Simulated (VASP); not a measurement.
Crystal: Si4Se3.

```xyz
7
Lattice="3.2415 1.8715 4.8545 -3.2415 1.8715 4.8545 0.0000 -3.7430 4.8545" Properties=species:S:1:pos:R:3 pbc="T T T"
Si    0.0000   -1.8715    2.4273
Si    1.6208    0.9357    2.4273
Si   -1.6208    0.9357    2.4273
Si    0.0000    0.0000    7.2818
Se    0.0000    0.0000    4.2735
Se    0.0000    0.0000   10.2900
Se    0.0000    0.0000    0.0000
```

The cell was generated, and may not be a known phase.

| Property | Result |
| --- | --- |
| Program | VASP 6.6.1 |
| Task | relaxation of cell and atoms |
| Functional | PBE |
| Potentials or basis | VASP PAW PBE potentials, release 64 (Si, Se) |
| Cutoff | 500 eV |
| k mesh | 3 × 3 × 3 |
| Occupations | gaussian, width 0.2 eV |
| Spin | no spin polarisation |

At the start: pressure -8.4 GPa; volume 25.24 Å³/atom.

Question: Where does the relaxation end?

Answer: Over 10 steps the energy falls by 259.3 meV/atom and the volume is 19.23 Å³/atom (-23.8 %); space group R-3m (No. 166, to 0.1 Å) before and after.

The path:
```
step  energy change (eV)  largest force (eV/Å)  pressure (GPa)  volume (Å³)
   1              0.0000                0.3657           -8.38       176.70
   2             -1.3039                1.9736           -0.79       144.89
   3             -1.3194                2.1515            0.53       141.97
   4             -1.6589                1.1541            1.31       137.53
   5             -1.7142                0.3177            2.51       134.58
   6             -1.7167                0.4740            2.26       135.08
   7             -1.7718                0.0220           -1.48       140.74
   8             -1.7772                0.1131           -0.66       139.40
   9             -1.7907                0.0759           -0.59       138.20
  10             -1.8148                0.0757           -0.25       134.58
```

Final structure:
```
CELL_PARAMETERS angstrom
2.99409 1.72864 4.33383
-2.99409 1.72864 4.33383
0.00000 -3.45727 4.33383
ATOMIC_POSITIONS crystal
Si 0.00000 0.00000 0.50000
Si 0.50000 0.00000 0.00000
Si 0.00000 0.50000 0.00000
Si 0.50000 0.50000 0.50000
Se 0.31331 0.31331 0.31331
Se 0.68669 0.68669 0.68669
Se 0.00000 0.00000 0.00000
```

Caveat: the k points lie up to 0.43 Å⁻¹ apart in the final cell; the volume moved by over 15 % at a fixed basis, so the end points are rough; the relaxation stopped at a loose force limit of 0.08 eV/Å, so its end isn't a converged minimum.

The PBE cell relaxation behind this (7 atoms in its input) took 5.2 min of wall time on one MPI rank of Intel Xeon (Emerald Rapids). Launch command: `mpirun -np 1 vasp_std > vasp.out`. The host was shared with other jobs, which can slow a run.
